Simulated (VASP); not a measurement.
# C (P6_3/mmc) in VASP: settings compared, part 3 of 3

VASP 6.6.1.

### 5 Single point, LDA

This run uses another cell than the first one, of 5.56 Å³/atom.

INCAR reads:

```
SYSTEM = C
PREC = Accurate
ENCUT = 1300
EDIFF = 1E-6
ISMEAR = -1
SIGMA = 0.05
LREAL = .FALSE.
LASPH = .TRUE.
NELM = 120
ALGO = Normal
ISIF = 2
LWAVE = .FALSE.
LCHARG = .FALSE.
NBANDS = 26
GGA_COMPAT = .FALSE.
```

KPOINTS reads:

```
regular mesh
0
G
  12 12 4
  0 0 0
```

POSCAR reads:

```
C
1.0
    2.5051726443      0.0000000000      0.0000000000
   -1.2525863222      2.1695431509      0.0000000000
    0.0000000000      0.0000000000      8.1818157839
C
8
Direct
    0.6666666667      0.3333333333      0.8437500000
    0.3333333333      0.6666666667      0.3437500000
    0.6666666667      0.3333333333      0.6562500000
    0.3333333333      0.6666666667      0.1562500000
    0.0000000000      0.0000000000      0.9062500000
    0.0000000000      0.0000000000      0.4062500000
    0.0000000000      0.0000000000      0.5937500000
    0.0000000000      0.0000000000      0.0937500000
```

Potentials or basis: VASP PAW LDA potentials, release 64 (C_h).

Launch:

```
cat potpaw_LDA.64/C_h/POTCAR > POTCAR
mpirun -np 1 vasp_std > vasp.out
```

OUTCAR:

```text
SYSTEM = C
   PREC = Accurate
   ENCUT = 1300
   EDIFF = 1E-6
   ISMEAR = -1
   LREAL = .FALSE.
   LASPH = .TRUE.
   NELM = 120
   ISIF = 2

 ion  position               nearest neighbor table
   1  0.667  0.333  0.844-
   2  0.333  0.667  0.344-
   3  0.667  0.333  0.656-
   4  0.333  0.667  0.156-
   5  0.000  0.000  0.906-
   6  0.000  0.000  0.406-
   7  0.000  0.000  0.594-
   8  0.000  0.000  0.094-

  LATTYP: Found a hexagonal cell.
 ALAT       =     2.5051726443
 C/A-ratio  =     3.2659688355

  Lattice vectors:

 A1 = (   2.5051726443,   0.0000000000,   0.0000000000)
 A2 = (  -1.2525863222,   2.1695431509,   0.0000000000)
 A3 = (   0.0000000000,   0.0000000000,   8.1818157839)

Analysis of symmetry for initial positions (statically):
=====================================================================
 Subroutine PRICEL returns:
[... 188 lines left out ...]
 cond. band min:      15.7550740688   @ k =   0.4167  -0.0000   0.0000
 fundamental gap:      4.4272121878
 Fermi energy:        12.3279990433

 k-point     1 :       0.0000    0.0000    0.0000
  band No.  band energies     occupation
      1     -10.4166      2.00000
      2      -8.7006      2.00000
      3      -8.6499      2.00000
      4      -4.4248      2.00000
      5      -2.4205      2.00000
      6       4.5448      2.00000
[... 685 lines left out ...]
     25      21.8342      0.00000
     26      23.8311      0.00000

 [... further k-points ...]

------------------------ aborting loop because EDIFF is reached ----------------------------------------

  FORCE on cell =-STRESS in cart. coord.  units (eV):
  Direction    XX          YY          ZZ          XY          YZ          ZX
  --------------------------------------------------------------------------------------
  -------------------------------------------------------------------------------------
  Total       -2.0030458     -2.0030458      1.6490174      0.0000000      0.0000000      0.0000000
  in kB      -72.1681889    -72.1681889     59.4128212      0.0000000      0.0000000      0.0000000
  external PRESSURE =     -28.3078522 kB  Pullay stress =       0.0000000 kB

 VOLUME and BASIS-vectors are now :
 -----------------------------------------------------------------------------
  energy-cutoff  :     1300.00
  volume of cell :       44.47
      direct lattice vectors                 reciprocal lattice vectors
     2.505172644  0.000000000  0.000000000     0.399174086  0.230463266  0.000000000
    -1.252586322  2.169543151  0.000000000     0.000000000  0.460926532  0.000000000
     0.000000000  0.000000000  8.181815784     0.000000000  0.000000000  0.122222258

 POSITION                                       TOTAL-FORCE (eV/Angst)
 -----------------------------------------------------------------------------------
      1.25259      0.72318      6.90341        -0.000000      0.000000      0.336841
     -0.00000      1.44636      2.81250         0.000000     -0.000000      0.336841
      1.25259      0.72318      5.36932        -0.000000     -0.000000     -0.336841
     -0.00000      1.44636      1.27841         0.000000     -0.000000     -0.336841
      0.00000      0.00000      7.41477        -0.000000     -0.000000      0.344751
      0.00000      0.00000      3.32386         0.000000     -0.000000      0.344751
      0.00000      0.00000      4.85795        -0.000000      0.000000     -0.344751
      0.00000      0.00000      0.76705        -0.000000     -0.000000     -0.344751
 -----------------------------------------------------------------------------------
    total drift:                                0.000000     -0.000000      0.000000

  FREE ENERGIE OF THE ION-ELECTRON SYSTEM (eV)
  ---------------------------------------------------
  free  energy   TOTEN  =       -80.9745037173 eV

  energy  without entropy=      -80.9745037172  energy(sigma->0) =      -80.97450372
```

stdout:

```text
POSCAR found type information on POSCAR C
 POSCAR found :  1 types and       8 ions
 scaLAPACK will be used
 LDA part: xc-table for (Slater(with rela. corr.)+CA(PZ))
 , standard interpolation
 POSCAR, INCAR and KPOINTS ok, starting setup
 FFT: planning ... GRIDC
 FFT: planning ... GRID_SOFT
 FFT: planning ... GRID
 WAVECAR not read
 entering main loop
```

Run time: 2.7 min. Hardware: 1 thread of Intel Xeon Platinum 8259CL at 2.50GHz (Skylake/Cascade Lake), shared host; peak memory 0.32 GiB.

Results:

```yaml
Free_energy: -80.9745 eV
Pressure: -2.8 GPa
Largest_force: 0.345 eV/Å
Band_gap_on_the_k_mesh: 4.43 eV (least direct gap 5.18 eV)
```

Forces in eV/Å, atoms in the order of the input:
```
C    0.000  0.000  0.337
C    0.000  0.000  0.337
C    0.000  0.000 -0.337
C    0.000  0.000 -0.337
C    0.000  0.000  0.345
C    0.000  0.000  0.345
C    0.000  0.000 -0.345
C    0.000  0.000 -0.345
```

Caveat: the stress differs along the axes, from -7 to 6 GPa. LDA gaps usually lie below the measured ones, often by a third to a half.

### 6 Single point, r2SCAN+D3(BJ)

This run uses another cell than the first one, of 5.79 Å³/atom.

POSCAR: that of step 5 with these lines changed.

```diff
@@ -2,5 +2,5 @@
 1.0
-    2.5051726443      0.0000000000      0.0000000000
-   -1.2525863222      2.1695431509      0.0000000000
-    0.0000000000      0.0000000000      8.1818157839
+    2.5388031358      0.0000000000      0.0000000000
+   -1.2694015679      2.1986680108      0.0000000000
+    0.0000000000      0.0000000000      8.2916519209
 C
```

INCAR.step1 reads:

```
SYSTEM = C
PREC = Accurate
ENCUT = 1430
ISMEAR = -1
SIGMA = 0.05
LREAL = .FALSE.
LASPH = .TRUE.
NELM = 120
NBANDS = 26
GGA = PE
ALGO = Normal
EDIFF = 1E-5
LWAVE = .TRUE.
LCHARG = .FALSE.
GGA_COMPAT = .FALSE.
```

INCAR.step2 reads:

```
SYSTEM = C
PREC = Accurate
ENCUT = 1430
EDIFF = 1E-6
ISMEAR = -1
SIGMA = 0.05
LREAL = .FALSE.
LASPH = .TRUE.
NELM = 120
ALGO = Normal
ISIF = 2
LWAVE = .FALSE.
LCHARG = .TRUE.
METAGGA = R2SCAN
LMIXTAU = .TRUE.
IVDW = 12
VDW_S6 = 1.0
VDW_S8 = 0.78981345
VDW_A1 = 0.49484001
VDW_A2 = 5.73083694
LELF = .TRUE.
LVHAR = .TRUE.
NBANDS = 26
ISTART = 1
GGA_COMPAT = .FALSE.
```

KPOINTS reads:

```
Automatic mesh
0
G
  12 12 4
  0 0 0
```

Potentials or basis: VASP PAW PBE potentials, release 64 (C_h).

Launch:

```
cat potpaw_PBE.64/C_h/POTCAR > POTCAR
cp INCAR.step1 INCAR
mpirun -np 1 vasp_std > vasp.out
cp INCAR.step2 INCAR
mpirun -np 1 vasp_std > vasp.out
```

Run time: 10 min. Hardware: 1 thread of Intel Xeon Platinum 8488C (Sapphire Rapids), shared host; peak memory 0.48 GiB.

Results (log left out):

```yaml
Free_energy: -79.4509 eV
Pressure: -13.5 GPa
Largest_force: 0.346 eV/Å
Band_gap_on_the_k_mesh: 4.59 eV (least direct gap 5.40 eV)
Dispersion_energy_per_atom: -0.088 eV
```

Forces on the atoms (eV/Å):
```
C    0.000  0.000  0.321
C    0.000  0.000  0.321
C    0.000  0.000 -0.321
C    0.000  0.000 -0.321
C    0.000  0.000  0.346
C    0.000  0.000  0.346
C    0.000  0.000 -0.346
C    0.000  0.000 -0.346
```

Stress tensor (GPa, compression positive):
```
-17.61   0.00   0.00
  0.00 -17.61   0.00
  0.00   0.00  -5.15
```

Levels at points of the mesh, in eV from the valence-band top:
| k point | band 12 | band 13 | band 14 | band 15 | band 16 | band 17 | band 18 | band 19 | band 20 | band 21 |
| --- | --- | --- | --- | --- | --- | --- | --- | --- | --- | --- |
| (0.00, 0.00, 0.00) | -1.81 | -1.81 | -0.23 | 0.00 | 0.00 | 5.40 | 5.40 | 5.95 | 7.30 | 7.30 |
| (0.50, 0.00, 0.00) | -5.21 | -5.18 | -4.74 | -3.83 | -3.05 | 4.65 | 5.77 | 6.15 | 6.28 | 7.14 |
| (0.00, 0.00, 0.50) | -2.67 | -0.70 | -0.70 | -0.70 | -0.70 | 6.23 | 6.23 | 6.23 | 6.23 | 6.97 |
| (0.50, 0.00, 0.50) | -6.28 | -4.89 | -4.89 | -3.80 | -3.80 | 5.02 | 5.02 | 7.43 | 7.43 | 7.86 |

Caveat: the stress differs along the axes, from -18 to -5 GPa; the PAW data sets were made with another functional, which shifts forces and pressure a little. r2SCAN opens gaps a little over a GGA but as a rule still falls short of measured ones.

### 7 Summary

```tsv
level	potentials or basis	cell	cutoff (eV)	gap on the mesh (eV)	pressure (GPa)	largest force (eV/Å)
LDA	VASP PAW LDA potentials, release 64 (C_h)	a = 2.522, b = 2.522, c = 8.237 Å, angles 90.0, 90.0, 120.0°, 8 atoms	1300	4.38	-11.7	0.33
LDA	VASP PAW LDA potentials, release 64 (C_h)	a = 2.539, b = 2.539, c = 8.292 Å, angles 90.0, 90.0, 120.0°, 8 atoms	1300	4.33	-19.8	0.32
r2SCAN+D3(BJ)	VASP PAW PBE potentials, release 64 (C_h)	a = 2.505, b = 2.505, c = 8.182 Å, angles 90.0, 90.0, 120.0°, 8 atoms	1430	4.70	4.1	0.37
LDA	VASP PAW LDA potentials, release 64 (C_h)	a = 2.505, b = 2.505, c = 8.182 Å, angles 90.0, 90.0, 120.0°, 8 atoms	1300	4.43	-2.8	0.34
r2SCAN+D3(BJ)	VASP PAW PBE potentials, release 64 (C_h)	a = 2.539, b = 2.539, c = 8.292 Å, angles 90.0, 90.0, 120.0°, 8 atoms	1430	4.59	-13.5	0.35
```

Alike in all rows: task single point; no spin polarisation; k mesh 12 × 12 × 4; smearing fermi-dirac 0.05 eV.

Caveats: the PAW data sets were made with another functional, which shifts forces and pressure a little (at least some runs); the stress differs along the axes, from -16 to -3 GPa (at least some runs); the stress differs along the axes, from -24 to -12 GPa (at least some runs); the stress differs along the axes, from -1 to 13 GPa (at least some runs); the stress differs along the axes, from -7 to 6 GPa (at least some runs); the stress differs along the axes, from -18 to -5 GPa (at least some runs).

Total energies depend on the potentials used, so only differences within one code and one set of settings carry meaning.
